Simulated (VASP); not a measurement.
Runs of VASP 6.6.1 on AlGaN2. The structure is that of space group P-4m2 (No. 115), or close to it. The cells are those of the table. 

```tsv
cell	gap on the mesh (eV)	pressure (GPa)	largest force (eV/Å)
a = 3.094, b = 3.094, c = 4.291 Å, 4 atoms	3.30	8.7	0.14
a = 3.094, b = 3.094, c = 4.490 Å, 4 atoms	2.93	-1.3	0.23
a = 3.047, b = 3.047, c = 4.490 Å, 4 atoms	(b)	5.2	0.27
a = 3.047, b = 3.047, c = 4.291 Å, 4 atoms	3.26	16.6	0.17
a = 3.188, b = 3.188, c = 4.291 Å, 4 atoms	2.92	-4.4	0.08
a = 3.094, b = 3.094, c = 4.557 Å, 4 atoms	2.80	-4.2	0.25
a = 3.141, b = 3.141, c = 4.490 Å, 4 atoms	2.74	(a)	0.19
a = 3.047, b = 3.047, c = 4.357 Å, 4 atoms	3.20	12.6	0.21
```

Alike in all rows: task single point; level LDA; potentials or basis VASP PAW LDA potentials, release 64 (Al, Ga_d, N); no spin polarisation; k mesh 8 × 8 × 6; cutoff (eV) 600; smearing gaussian 0.05 eV.

Q: Fill in the values left out.

A: (a) -7.0; (b) 3.09.

Caveats: the cell stands under pressure (at least some runs); the stress differs along the axes, from 1 to 8 GPa (at least some runs); the stress differs along the axes, from -6 to -1 GPa (at least some runs); the stress differs along the axes, from -9 to -2 GPa (at least some runs); the cell stands under tension (at least some runs).

A k mesh can miss the band edges, and the runs leave out spin-orbit coupling on Ga.

Cost: 8 timed runs behind this (LDA single point; inputs of 4 atoms) needed 16 to 68 s of wall time each (median 44 s), on one MPI rank of Intel Xeon (Emerald Rapids) or Intel Xeon 8481C. Launch command: `mpirun -np 1 vasp_std > vasp.out`. The hosts were shared, so the times are rough.
